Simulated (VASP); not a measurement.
Here is a VASP 6.6.1 calculation.

POSCAR

```
Hf30SiO64
1.0
   10.5886410500      0.0000000000      0.0000000000
    5.2943205200     10.1394069600      0.0000000000
    0.0000000000      0.0000000000     10.2034546700
Hf O Si
30 64 1
Direct
    0.1974848700      0.6361242100      0.1167798400
    0.4526754600      0.1318454700      0.1198776700
    0.1662821500      0.1330353100      0.3739493900
    0.4203929300      0.6271016200      0.3663920800
    0.0841448600      0.3709745700      0.1212072300
    0.3298073300      0.8692262300      0.1179167800
    0.0503224800      0.8665789700      0.3713262800
    0.3079005200      0.3626969200      0.3759054700
    0.2077535400      0.6300616000      0.6214410500
    0.4542513400      0.1340894600      0.6179725800
    0.1612878000      0.1364196900      0.8739810600
    0.4170046300      0.6281635600      0.8604219500
    0.0846270200      0.3653656400      0.6242208000
    0.3244186200      0.8720483500      0.6220932200
    0.0453194700      0.8748127000      0.8661693100
    0.3043763400      0.3649751400      0.8685481100
    0.7001411400      0.6305531000      0.1147961600
    0.9410077600      0.1418397300      0.1288206600
    0.6662750300      0.1444865800      0.3761588000
    0.9217015200      0.6258363800      0.3661161700
    0.5808071300      0.3703179100      0.1239702500
    0.8292339100      0.8714892100      0.1177118400
    0.5513060700      0.8635041300      0.3698989500
    0.6990984800      0.6231186600      0.6167131900
    0.9385948000      0.1456232700      0.6146887700
    0.6672200700      0.1406963700      0.8623068700
    0.9169357500      0.6325478300      0.8667984500
    0.8346457600      0.8642891600      0.6162416800
    0.5498046300      0.8696822900      0.8661332200
    0.7899314100      0.3691772200      0.8642717200
    0.1602240700      0.0394939300      0.1925354000
    0.4108095200      0.5407970700      0.1838491400
    0.0580293500      0.0256948300      0.4442413900
    0.3015962700      0.5337560600      0.4399183800
   -0.0067194500      0.7329001400      0.2435640200
    0.2422440600      0.2353791500      0.2476931200
    0.0191779400      0.7318546800      0.4911803100
    0.2764238500      0.2301965400      0.4961024200
    0.2530129700      0.7668943400      0.4957910000
    0.5007684100      0.2604090700      0.4910106700
    0.2267058000      0.7715978300      0.2441165400
    0.4774352000      0.2704381400      0.2436503000
    0.1997051000      0.4698182400      0.1936084900
    0.4449887900      0.9696312200      0.1967356700
    0.0857423500      0.4643994800      0.4428229500
    0.3358436400      0.9651013100      0.4440287700
    0.1602159600      0.0340289600      0.7013793500
    0.4026179400      0.5425846700      0.6987484300
    0.0460237900      0.0363723200      0.9473452500
    0.2969657100      0.5341588600      0.9431628200
   -0.0035610100      0.7312727700      0.7431224400
    0.2434346500      0.2318338600      0.7486898200
    0.0196483700      0.7358749700      0.9922222400
    0.2717628400      0.2344563900      0.9977354900
    0.2535210000      0.7693526300      0.9931294900
    0.5036895900      0.2709734800      0.9976275500
    0.2222914100      0.7768863600      0.7445323900
    0.4767864400      0.2503386200      0.7570980700
    0.2009288100      0.4646189700      0.6933210600
    0.4451650300      0.9695521600      0.6922199600
    0.0830746700      0.4671435400      0.9431981900
    0.3313611900      0.9715494400      0.9444259500
    0.6649796600      0.0336526500      0.1973221300
    0.9177367400      0.5367189800      0.1887121500
    0.5626986000      0.0208147500      0.4458393700
    0.8060525300      0.5010411900      0.4349368500
    0.4957590400      0.7308120400      0.2408795400
    0.7429824600      0.2295180900      0.2377928800
    0.5227835500      0.7240205200      0.4913522000
    0.7935916500      0.2505262600      0.4675256100
    0.7594199900      0.7535747900      0.4897410700
    1.0360879200      0.2440562600      0.5174261600
    0.7264269900      0.7667450100      0.2412504100
    0.9554151900      0.2766900700      0.2729929800
    0.7184634000      0.4566840700      0.1888899400
    0.9477359500      0.9675712700      0.1929971000
    0.5941327500      0.4577364200      0.3871081100
    0.8332401800      0.9746069900      0.4469014100
    0.6695691800      0.0259568200      0.6949804600
    0.9163651000      0.5353273100      0.6870385400
    0.5531403200      0.0303541100      0.9496419000
    0.8047069600      0.5320644400      0.9426914000
    0.4893261600      0.7396741800      0.7441041100
    0.7691817800      0.2169958600      0.7484060000
    0.5221186000      0.7402166400      0.9950270600
    0.7659744900      0.2359363500      0.9963021200
    0.7561511900      0.7671195900      0.9920594500
    1.0048424300      0.2659526200      1.0104228600
    0.7268776500      0.7643865500      0.7415423200
    0.9775625000      0.2769725500      0.7537780200
    0.6908370600      0.4809758300      0.7106753300
    0.9498183100      0.9635760300      0.6862392900
    0.5811142600      0.4746184100      0.9535382400
    0.8304535800      0.9696508100      0.9417708400
    0.7750640000      0.3797381200      0.3561192100
```

File INCAR.step1:

```
SYSTEM = Hf30SiO64
ALGO     = Normal         ! electronic algorithm
EDIFF    = 1E-5           ! SCF threshold, eV
ENCUT    = 580            ! plane-wave cutoff, eV
GGA      = PE             ! functional
GGA_COMPAT= .False.      
ISMEAR   = -1             ! smearing method
LASPH    = .True.         ! aspherical terms in the spheres
LCHARG   = .False.        ! write CHGCAR
LREAL    = Auto         
LWAVE    = .True.         ! write WAVECAR
NBANDS   = 397            ! bands
NCORE    = 4            
NELECT   = 692.0        
NELM     = 120            ! most SCF steps
PREC     = Accurate       ! precision mode
SIGMA    = 0.01           ! smearing width, eV
```

Contents of INCAR.step2:

```
SYSTEM = Hf30SiO64
ALGO     = Normal         ! electronic algorithm
EDIFF    = 1E-6           ! SCF threshold, eV
ENCUT    = 580            ! plane-wave cutoff, eV
GGA_COMPAT= .False.      
ISIF     = 2              ! what is computed and relaxed
ISMEAR   = -1             ! smearing method
ISTART   = 1            
LASPH    = .True.         ! aspherical terms in the spheres
LCHARG   = .False.        ! write CHGCAR
LMIXTAU  = .True.       
LREAL    = Auto         
LWAVE    = .False.        ! write WAVECAR
METAGGA  = R2SCAN         ! meta-GGA
NBANDS   = 397            ! bands
NCORE    = 4            
NELECT   = 692.0        
NELM     = 120            ! most SCF steps
PREC     = Accurate       ! precision mode
SIGMA    = 0.01           ! smearing width, eV
```

The input KPOINTS:

```
k-points
0
Gamma
  1 1 1
  0 0 0
```

Potentials or basis: VASP PAW PBE potentials, release 64 (Hf_pv, O, Si).

The run is started by

```sh
$ cat potpaw_PBE.64/Hf_pv/POTCAR potpaw_PBE.64/O/POTCAR potpaw_PBE.64/Si/POTCAR > POTCAR
$ cp INCAR.step1 INCAR
$ mpirun -np 4 vasp_gam > vasp.out
$ cp INCAR.step2 INCAR
$ mpirun -np 4 vasp_gam > vasp.out
```

(1) Predict the largest force.

## Answers

(1) 0.518 eV/Å.

Caveat: the k points lie up to 0.67 Å⁻¹ apart; the cell carries a net charge on a neutralising background, which shifts energy and pressure; the PAW data sets were made with another functional, which shifts forces and pressure a little.

Timing: the r2SCAN single point behind this (95 atoms in its input) took 11 min on 4 MPI ranks of AMD EPYC 7R43 (Zen 3). The host was shared with other jobs, which can slow a run.
